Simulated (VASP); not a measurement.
# TaN (C222_1) in VASP: single point with PBEsol

Aim: the single point of TaN with PBEsol.

Program: VASP 6.6.1. These are calculated values, not measurements. Logs are shortened: lines on timing, memory, paths and dates and some standing lists are left out, and cuts for length are marked.

## Step 1: The cell of the first run

It takes space group C222_1 (No. 20, orthorhombic). Conventional cell: a = 2.889 Å, b = 5.004 Å, c = 5.860 Å, α = 90.00°, β = 90.00°, γ = 90.00°. Ta (site symmetry 2) has 6 N at 2.16 to 2.28 Å and 8 Ta at 2.89 to 2.94 Å within 3.0 Å. Within 2.9 Å of N (site symmetry 2) lie 6 Ta at 2.16 to 2.28 Å and 6 N at 2.89 Å.

## Step 2: Single point, PBEsol (atoms displaced along a vibrational mode)

Input file INCAR:

```
SYSTEM = TaN
PREC = Accurate ; ENCUT = 700
EDIFF = 1E-6 ; ISMEAR = 0
SIGMA = 0.15 ; LREAL = .FALSE.
LASPH = .TRUE. ; NELM = 120
ALGO = Normal ; ISIF = 2
LWAVE = .FALSE. ; LCHARG = .FALSE.
GGA = PS ; NBANDS = 26
GGA_COMPAT = .FALSE.
```

Input file KPOINTS:

```
regular mesh
0
G
  15 15 8
  0 0 0
```

Input file POSCAR:

```
TaN
1.0
    2.8891806446      0.0000000000      0.0000000000
   -1.4445903223      2.5021038344      0.0000000000
    0.0000000000      0.0000000000      5.8600190937
Ta N
2 2
Direct
   -0.0327774590      0.0000000000      0.0000000000
    0.0327774590      0.0000000000      0.5000000000
    0.3333333333      0.6666666667      0.2500000000
    0.6666666667      0.3333333333      0.7500000000
```

Potentials or basis: VASP PAW PBE potentials, release 64 (Ta_sv_GW, N).

On the command line:

```
> cat potpaw_PBE.64/Ta_sv_GW/POTCAR potpaw_PBE.64/N/POTCAR > POTCAR
> mpirun -np 1 vasp_std > vasp.out
```

OUTCAR:

```text
SYSTEM = TaN
   PREC = Accurate
   ENCUT = 700
   EDIFF = 1E-6
   ISMEAR = 0
   LREAL = .FALSE.
   LASPH = .TRUE.
   NELM = 120
   ISIF = 2
   GGA = PS

 ion  position               nearest neighbor table
   1  0.967  0.000  0.000-   4 2.16   3 2.16   3 2.22   4 2.22   3 2.28   4 2.28   2 2.94   2 2.94

   2  0.033  0.000  0.500-   3 2.16   4 2.16   4 2.22   3 2.22   4 2.28   3 2.28   1 2.94   1 2.94

   3  0.333  0.667  0.250-   2 2.16   1 2.16   1 2.22   2 2.22   1 2.28   2 2.28
   4  0.667  0.333  0.750-   1 2.16   2 2.16   2 2.22   1 2.22   2 2.28   1 2.28

  LATTYP: Found a hexagonal cell.
 ALAT       =     2.8891806446
 C/A-ratio  =     2.0282633087

  Lattice vectors:

 A1 = (   2.8891806446,   0.0000000000,   0.0000000000)
 A2 = (  -1.4445903223,   2.5021038344,   0.0000000000)
 A3 = (   0.0000000000,   0.0000000000,   5.8600190937)

Analysis of symmetry for initial positions (statically):
=====================================================================
 Subroutine PRICEL returns:
 Original cell was already a primitive cell.

 Routine SETGRP: Setting up the symmetry group for a
 hexagonal supercell.

 Subroutine GETGRP returns: Found  4 space group operations
 (whereof  2 operations were pure point group operations)
 out of a pool of 24 trial point group operations.

The static configuration has the point symmetry C_2 .
 The point group associated with its full space group is D_2 .

Analysis of symmetry for dynamics (positions and initial velocities):
=====================================================================
 Subroutine PRICEL returns:
 Original cell was already a primitive cell.

 Routine SETGRP: Setting up the symmetry group for a
 hexagonal supercell.

 Subroutine GETGRP returns: Found  4 space group operations
 (whereof  2 operations were pure point group operations)
 out of a pool of 24 trial point group operations.

The dynamic configuration has the point symmetry C_2 .
 The point group associated with its full space group is D_2 .

 Subroutine INISYM returns: Found  4 space group operations
 (whereof  2 operations are pure point group operations),
 and found     1 'primitive' translations

----------------------------------------------------------------------------------------

                                     Primitive cell

  volume of cell :      42.3623

  direct lattice vectors                    reciprocal lattice vectors
     2.889180645  0.000000000  0.000000000     0.346118891  0.199831835  0.000000000
    -1.444590322  2.502103834  0.000000000     0.000000000  0.399663670  0.000000000
     0.000000000  0.000000000  5.860019094     0.000000000  0.000000000  0.170647908

  length of vectors
     2.889180645  2.889180645  5.860019094     0.399663670  0.399663670  0.170647908

  position of ions in fractional coordinates (direct lattice)
     0.967222541  0.000000000  0.000000000
     0.032777459  0.000000000  0.500000000
     0.333333333  0.666666667  0.250000000
     0.666666667  0.333333333  0.750000000

  ion indices of the primitive-cell ions
   primitive index   ion index
                 1           1
                 2           2
                 3           3
                 4           4

----------------------------------------------------------------------------------------

 KPOINTS: regular mesh

Automatic generation of k-mesh.
 Grid dimensions read from file:
 generate k-points for:   15   15    8

 Generating k-lattice:

  Cartesian coordinates                     Fractional coordinates (reciprocal lattice)
     0.023074593  0.013322122  0.000000000     0.066666667  0.000000000  0.000000000
     0.000000000  0.026644245  0.000000000     0.000000000  0.066666667  0.000000000
     0.000000000  0.000000000  0.021330989     0.000000000  0.000000000  0.125000000

  Length of vectors
     0.026644245  0.026644245  0.021330989

  Shift w.r.t. Gamma in fractional coordinates (k-lattice)
     0.000000000  0.000000000  0.000000000

 Subroutine IBZKPT returns following result:
 ===========================================

 Found    320 irreducible k-points:

 Following reciprocal coordinates:
            Coordinates               Weight
  0.000000  0.000000  0.000000      1.000000
  0.066667 -0.000000  0.000000      4.000000
  0.000000  0.066667  0.000000      2.000000
  0.133333  0.000000  0.000000      4.000000
  0.000000  0.133333  0.000000      2.000000
  0.200000  0.000000  0.000000      4.000000
[... 16 lines left out ...]
 -0.266667  0.200000  0.000000      4.000000
  0.266667  0.066667  0.000000      4.000000
 [... further k-points ...]
   k-points           NKPTS =    320   k-points in BZ     NKDIM =    320   number of bands    NBANDS=     26
   number of dos      NEDOS =    301   number of ions     NIONS =      4
   total plane-waves  NPLWV =  42336
   dimension x,y,z NGX =    28 NGY =   28 NGZ =   54
   dimension x,y,z NGXF=    56 NGYF=   56 NGZF=  108
   ions per type =               2   2
   NGX,Y,Z   is equivalent  to a cutoff of  16.11, 16.11, 15.32 a.u.
   NGXF,Y,Z  is equivalent  to a cutoff of  32.22, 32.22, 30.64 a.u.
 SYSTEM =  TaN
   PREC   = accura    normal or accurate (medium, high low for compatibility)
   ISTART =      0    job   : 0-new  1-cont  2-samecut
   ICHARG =      2    charge: 1-file 2-atom 10-const
   ISPIN  =      1    spin polarized calculation?
   LNONCOLLINEAR =      F non collinear calculations
   LSORBIT =      F    spin-orbit coupling
   LASPH  =      T    aspherical Exc in radial PAW
   ENCUT  =  700.0 eV  51.45 Ry    7.17 a.u.   6.23  6.23 12.64*2*pi/ulx,y,z
   NELM   =    120;   NELMIN=  2; NELMDL= -5     # of ELM steps
   EDIFF  = 0.1E-05   stopping-criterion for ELM
   LREAL  =      F    real-space projection
   EDIFFG = 0.1E-04   stopping-criterion for IOM
   NSW    =      0    number of steps for IOM
   IBRION =     -1    ionic relax: 0-MD 1-quasi-New 2-CG
   NFREE  =      0    steps in history (QN), initial steepest desc. (CG)
   ISIF   =      2    stress and relaxation
   ISYM   =      2    0-nonsym 1-usesym 2-fastsym
   POTIM  = 0.5000    time-step for ionic-motion
   TEBEG  =    0.0;   TEEND  =   0.0 temperature during run
   PSTRESS=    0.0 pullay stress
   NELECT =      36.0000    total number of electrons
   NUPDOWN=      -1.0000    fix difference up-down
   EMIN   =  10.00;   EMAX   =-10.00  energy-range for DOS
   EFERMI =   0.00;   METHOD = LEGACY
   ISMEAR =     0;   SIGMA  =   0.15  broadening in eV -4-tet -1-fermi 0-gaus
   EFERMI_NEDOS =   21; number of points for ismear=-14 and -15
   IALGO  =     38    algorithm
   IMIX   =      4    mixing-type and parameters
     AMIX     =   0.40;   BMIX     =  1.00
     AMIX_MAG =   1.60;   BMIX_MAG =  1.00
  volume/ion in A,a.u.               =      10.59        71.47
  Fermi-wavevector in a.u.,A,eV,Ry     =   1.550658  2.930318 32.715749  2.404540
  Thomas-Fermi vector in A             =   2.655290
   LORBIT       =      0    0 simple, 1 ext, 2 COOP (PROOUT), +10 PAW based schemes
   GGA     = PS    functional components
   LHFCALC =     F    Hartree Fock is set to
   AEXX    =    0.0000 exact exchange contribution
   IVDW    =     0    specifies the selected vdW correction
   LEPSILON=     F    determine dielectric tensor
   LRPA    =     F    only Hartree local field effects (RPA)
 non-spin polarized calculation
 Gauss-broadening in eV      SIGMA  =   0.15
  energy-cutoff  :      700.00
  volume of cell :       42.36
 maximum number of plane-waves:      1814
 NGX is ok and might be reduce to    28

 number of electron      36.0000000 magnetization

 Free energy of the ion-electron system (eV)
  ---------------------------------------------------
  ext. energy  EPLUGINS =         0.00000000
  ---------------------------------------------------
  free energy    TOTEN  =       -51.72718838 eV

  energy without entropy =      -51.71446494  energy(sigma->0) =      -51.72082666

 E-fermi :  12.5714     XC(G=0): -13.9679

 val. band max:       12.5699124163   @ k =   0.3333   0.3333   0.1250
 cond. band min:      12.5849902745   @ k =   0.0000   0.0000   0.1250
 fundamental gap:      0.0150778582
 Fermi energy:        12.5714342375

 k-point     1 :       0.0000    0.0000    0.0000
  band No.  band energies     occupation
      1     -55.8635      2.00000
      2     -55.8225      2.00000
      3     -22.9842      2.00000
      4     -22.1560      2.00000
      5     -21.8659      2.00000
      6     -21.8626      2.00000
[... 18 lines left out ...]
     25      16.7610      0.00000
     26      18.6908      0.00000

 k-point     2 :       0.0667   -0.0000    0.0000
  band No.  band energies     occupation
      1     -55.8594      2.00000
      2     -55.8185      2.00000
      3     -22.9712      2.00000
      4     -22.1487      2.00000
      5     -21.9222      2.00000
      6     -21.8755      2.00000
[... 18 lines left out ...]
     25      16.7601      0.00000
     26      18.5160      0.00000

 k-point     3 :       0.0000    0.0667    0.0000
  band No.  band energies     occupation
      1     -55.8594      2.00000
      2     -55.8185      2.00000
      3     -22.9713      2.00000
      4     -22.1486      2.00000
      5     -21.9196      2.00000
      6     -21.8780      2.00000
[... 18 lines left out ...]
     25      16.7949      0.00000
     26      18.5221      0.00000

 k-point     4 :       0.1333    0.0000    0.0000
  band No.  band energies     occupation
      1     -55.8478      2.00000
      2     -55.8073      2.00000
      3     -22.9343      2.00000
      4     -22.1280      2.00000
      5     -22.0804      2.00000
      6     -21.9987      2.00000
[... 18 lines left out ...]
     25      17.1072      0.00000
     26      18.3394      0.00000

 k-point     5 :       0.0000    0.1333    0.0000
  band No.  band energies     occupation
      1     -55.8478      2.00000
      2     -55.8073      2.00000
      3     -22.9346      2.00000
      4     -22.1276      2.00000
      5     -22.0779      2.00000
      6     -21.9935      2.00000
[... 18 lines left out ...]
     25      17.0450      0.00000
     26      18.3183      0.00000

 k-point     6 :       0.2000    0.0000    0.0000
  band No.  band energies     occupation
      1     -55.8307      2.00000
      2     -55.7906      2.00000
      3     -22.8794      2.00000
      4     -22.3067      2.00000
      5     -22.2070      2.00000
      6     -22.0969      2.00000
[... 427 lines left out ...]
 k-point    21 :       0.2000    0.0667    0.0000
  band No.  band energies     occupation
      1     -55.8188      2.00000
      2     -55.7791      2.00000
      3     -22.8413      2.00000
      4     -22.4454      2.00000
      5     -22.3350      2.00000
      6     -22.0754      2.00000
[... 18 lines left out ...]
     25      18.0636      0.00000
     26      18.8142      0.00000

 k-point    22 :      -0.0667    0.2667    0.0000
  band No.  band energies     occupation
      1     -55.8188      2.00000
      2     -55.7790      2.00000
      3     -22.8421      2.00000
      4     -22.4437      2.00000
      5     -22.3318      2.00000
      6     -22.0743      2.00000
[... 18 lines left out ...]
     25      18.0550      0.00000
     26      18.7633      0.00000

 k-point    23 :      -0.2667    0.2000    0.0000
  band No.  band energies     occupation
      1     -55.8188      2.00000
      2     -55.7791      2.00000
      3     -22.8408      2.00000
      4     -22.4467      2.00000
      5     -22.3366      2.00000
      6     -22.0761      2.00000
[... 18 lines left out ...]
     25      18.0325      0.00000
     26      18.7916      0.00000

 k-point    24 :       0.2667    0.0667    0.0000
  band No.  band energies     occupation
      1     -55.7994      2.00000
      2     -55.7603      2.00000
      3     -22.7799      2.00000
      4     -22.6775      2.00000
      5     -22.5525      2.00000
      6     -22.0698      2.00000
[... 18 lines left out ...]
     25      18.7670      0.00000
     26      19.3679      0.00000

 [... further k-points ...]

------------------------ aborting loop because EDIFF is reached ----------------------------------------

  FORCE on cell =-STRESS in cart. coord.  units (eV):
  Direction    XX          YY          ZZ          XY          YZ          ZX
  --------------------------------------------------------------------------------------
  -------------------------------------------------------------------------------------
  Total        0.3914341      0.2214076      0.6540393      0.0000000      0.0000000      0.0000000
  in kB       14.8043793      8.3738280     24.7363350      0.0000000      0.0000000      0.0000000
  external PRESSURE =      15.9715141 kB  Pullay stress =       0.0000000 kB

 VOLUME and BASIS-vectors are now :
 -----------------------------------------------------------------------------
  energy-cutoff  :      700.00
  volume of cell :       42.36
      direct lattice vectors                 reciprocal lattice vectors
     2.889180645  0.000000000  0.000000000     0.346118891  0.199831835  0.000000000
    -1.444590322  2.502103834  0.000000000     0.000000000  0.399663670  0.000000000
     0.000000000  0.000000000  5.860019094     0.000000000  0.000000000  0.170647908

 POSITION                                       TOTAL-FORCE (eV/Angst)
 -----------------------------------------------------------------------------------
      2.79448      0.00000      0.00000         1.373409      0.000000      0.000000
      0.09470      0.00000      2.93001        -1.373409      0.000000      0.000000
     -0.00000      1.66807      1.46500        -0.000000     -0.054799     -0.000000
      1.44459      0.83403      4.39501        -0.000000      0.054799      0.000000
 -----------------------------------------------------------------------------------
    total drift:                                0.000000      0.000000      0.000000

  FREE ENERGIE OF THE ION-ELECTRON SYSTEM (eV)
  ---------------------------------------------------
  free  energy   TOTEN  =       -51.7271883850 eV

  energy  without entropy=      -51.7144649448  energy(sigma->0) =      -51.72082666
```

It took 11 min on 1 thread of Intel Xeon 6975P-C (Granite Rapids), shared host; peak memory 0.58 GiB.

What came out:

```
Free energy            : -51.7272 eV
Pressure               : 1.6 GPa
Largest force          : 1.373 eV/Å
Band gap on the k mesh : zero (bands 18 and 19 overlap by 0.92 eV)
```

Forces in eV/Å, atoms in the order of the input:
```
Ta   1.373  0.000  0.000
Ta  -1.373  0.000  0.000
N    0.000 -0.055  0.000
N    0.000  0.055  0.000
```

Caveat: the cell differs from its parent crystal (atoms displaced along a vibrational mode); the PAW data sets were made with another functional, which shifts forces and pressure a little; spin-orbit coupling is left out, which moves the levels of the heavy elements.
